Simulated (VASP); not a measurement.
# Ni (Fm-3m) in VASP: further runs, part 2 of 2

VASP 6.6.1. The steps go on from the part before.

## Step 3: Single point, r2SCAN, collinear spin, ferromagnetic start

File POSCAR:

```
Ni
1.0
    0.0000000000      1.7659800000      1.7659800000
    1.7659800000      0.0000000000      1.7659800000
    3.5319600000      3.5319600000      0.0000000000
Ni
2
Direct
    0.0000000000      0.0000000000      0.0000000000
    0.0000000000      0.0000000000      0.5000000000
```

File INCAR.step1:

```
SYSTEM = Ni
ALGO     = Normal         ! electronic algorithm
EDIFF    = 1E-4           ! SCF threshold, eV
ENCUT    = 520            ! plane-wave cutoff, eV
GGA      = PE             ! functional
ISMEAR   = -1             ! smearing method
ISPIN    = 2              ! spin polarisation
LASPH    = .TRUE.         ! aspherical terms in the spheres
LCHARG   = .FALSE.        ! write CHGCAR
LMAXMIX  = 4              ! l up to which the mixer works
LREAL    = .FALSE.        ! projectors in reciprocal space
LWAVE    = .TRUE.         ! write WAVECAR
MAGMOM   = 2 2            ! initial moments
NBANDS   = 21             ! bands
NELM     = 150            ! most SCF steps
PREC     = Accurate       ! precision mode
SIGMA    = 0.05           ! smearing width, eV
```

File INCAR.step2:

```
SYSTEM = Ni
ALGO     = Normal         ! electronic algorithm
EDIFF    = 1E-7           ! SCF threshold, eV
ENCUT    = 520            ! plane-wave cutoff, eV
ISIF     = 2              ! what is computed and relaxed
ISMEAR   = -1             ! smearing method
ISPIN    = 2              ! spin polarisation
ISTART   = 1            
LASPH    = .TRUE.         ! aspherical terms in the spheres
LCHARG   = .FALSE.        ! write CHGCAR
LMAXMIX  = 4              ! l up to which the mixer works
LMIXTAU  = .TRUE.       
LORBIT   = 11             ! projections on sites
LREAL    = .FALSE.        ! projectors in reciprocal space
LWAVE    = .FALSE.        ! write WAVECAR
MAGMOM   = 2 2            ! initial moments
METAGGA  = R2SCAN         ! meta-GGA
NBANDS   = 21             ! bands
NELM     = 150            ! most SCF steps
PREC     = Accurate       ! precision mode
SIGMA    = 0.05           ! smearing width, eV
```

File KPOINTS:

```
k-points
0
G
  12 12 6
  0 0 0
```

Potentials or basis: VASP PAW PBE potentials, release 64 (Ni).

Command:

```
$ cat potpaw_PBE.64/Ni/POTCAR > POTCAR
$ cp INCAR.step1 INCAR
$ mpirun -np 1 vasp_std > vasp.out
$ cp INCAR.step2 INCAR
$ mpirun -np 1 vasp_std > vasp.out
```

OUTCAR:

```text
SYSTEM = Ni
   EDIFF = 1E-7
   ENCUT = 520
   ISIF = 2
   ISMEAR = -1
   ISPIN = 2
   ISTART = 1
   LASPH = .TRUE.
   LORBIT = 11
   LREAL = .FALSE.
   METAGGA = R2SCAN
   NELM = 150
   PREC = Accurate

 ion  position               nearest neighbor table
   1  0.000  0.000  0.000-   2 2.50   2 2.50   2 2.50   2 2.50   2 2.50   2 2.50
   2  0.000  0.000  0.500-   1 2.50   1 2.50   1 2.50   1 2.50   1 2.50   1 2.50

  LATTYP: Found a trigonal (rhomboedric) cell.
 ALAT       =     4.3257498960
 COS(alpha) =     0.8333333333

  Lattice vectors:

 A1 = (   3.5319600000,   1.7659800000,  -1.7659800000)
 A2 = (   1.7659800000,   1.7659800000,  -3.5319600000)
 A3 = (   1.7659800000,   3.5319600000,  -1.7659800000)

Analysis of symmetry for initial positions (statically):
=====================================================================
 Subroutine PRICEL returns following result:

  LATTYP: Found a face centered cubic cell.
 ALAT       =     3.5319600000
[... 12 lines left out ...]
 Subroutine GETGRP returns: Found 12 space group operations
 (whereof 12 operations were pure point group operations)
 out of a pool of 12 trial point group operations.

[... 1378 lines left out ...]

------------------------ aborting loop because EDIFF is reached ----------------------------------------

  FORCE on cell =-STRESS in cart. coord.  units (eV):
  Direction    XX          YY          ZZ          XY          YZ          ZX
  --------------------------------------------------------------------------------------
  -------------------------------------------------------------------------------------
  Total       -1.1958622     -1.1958622     -1.1958622     -0.0000884      0.0000884      0.0000884
  in kB      -86.9709856    -86.9709856    -86.9709856     -0.0064324      0.0064324      0.0064324
  external PRESSURE =     -86.9709856 kB  Pullay stress =       0.0000000 kB

 VOLUME and BASIS-vectors are now :
 -----------------------------------------------------------------------------
  energy-cutoff  :      520.00
  volume of cell :       22.03
      direct lattice vectors                 reciprocal lattice vectors
     0.000000000  1.765980000  1.765980000    -0.283128914  0.283128914  0.283128914
     1.765980000  0.000000000  1.765980000     0.283128914 -0.283128914  0.283128914
     3.531960000  3.531960000  0.000000000     0.141564457  0.141564457 -0.141564457

 POSITION                                       TOTAL-FORCE (eV/Angst)
 -----------------------------------------------------------------------------------
      0.00000      0.00000      0.00000        -0.000000     -0.000000      0.000000
      1.76598      1.76598      0.00000         0.000000      0.000000     -0.000000
 -----------------------------------------------------------------------------------
    total drift:                               -0.000000     -0.000000      0.000000

  FREE ENERGIE OF THE ION-ELECTRON SYSTEM (eV)
  ---------------------------------------------------
  free  energy   TOTEN  =       -23.8796051150 eV

  energy  without entropy=      -23.8624451913  energy(sigma->0) =      -23.87102515

 total charge

# of ion       s       p       d       tot
------------------------------------------
    1        0.509   0.507   8.307   9.323
    2        0.509   0.507   8.307   9.323
--------------------------------------------------
tot          1.018   1.014  16.615  18.646

 magnetization (x)

# of ion       s       p       d       tot
------------------------------------------
    1       -0.011  -0.046   0.816   0.759
    2       -0.011  -0.046   0.816   0.759
--------------------------------------------------
tot         -0.021  -0.092   1.631   1.518
```

OSZICAR.step1:

```text
N       E                     dE             d eps       ncg     rms          rms(c)
DAV:   1     0.985428870265E+02    0.98543E+02   -0.88389E+03  8893   0.136E+03
DAV:   2    -0.664955959906E+01   -0.10519E+03   -0.96620E+02  8437   0.235E+02
DAV:   3    -0.125682595423E+02   -0.59187E+01   -0.57360E+01  9495   0.643E+01
DAV:   4    -0.126487003543E+02   -0.80441E-01   -0.80367E-01  9316   0.693E+00
DAV:   5    -0.126511441953E+02   -0.24438E-02   -0.24437E-02  9497   0.119E+00    0.156E+01
DAV:   6    -0.116843446085E+02    0.96680E+00   -0.83455E+00  9654   0.594E+01    0.911E+00
DAV:   7    -0.109812195114E+02    0.70313E+00   -0.17331E+00  9643   0.247E+01    0.249E+00
DAV:   8    -0.109594745253E+02    0.21745E-01   -0.13598E-02 10911   0.129E+00    0.133E+00
DAV:   9    -0.109538837461E+02    0.55908E-02   -0.60708E-04 11847   0.269E-01    0.535E-01
DAV:  10    -0.109517536914E+02    0.21301E-02   -0.16419E-04  9295   0.350E-01    0.639E-02
DAV:  11    -0.109517857482E+02   -0.32057E-04   -0.91064E-05  6084   0.967E-02
   1 F= -.10951786E+02 E0= -.10937610E+02  d E =-.283514E-01  mag=     1.3545
```

Run time: 3.2 min. Hardware: 1 thread of Intel Xeon 6975P-C (Granite Rapids), shared host; peak memory 0.2 GiB.

Results:

```yaml
Free_energy: -23.8796 eV
Pressure: -8.7 GPa
Net_moment: 1.46 μB per cell
Site_moments: Ni +0.76 μB
Valence_electrons_inside_the_program's_atomic_spheres: Ni 9.32
```

Caveat: the cell stands under tension; the PAW data sets were made with another functional, which shifts forces and pressure a little.
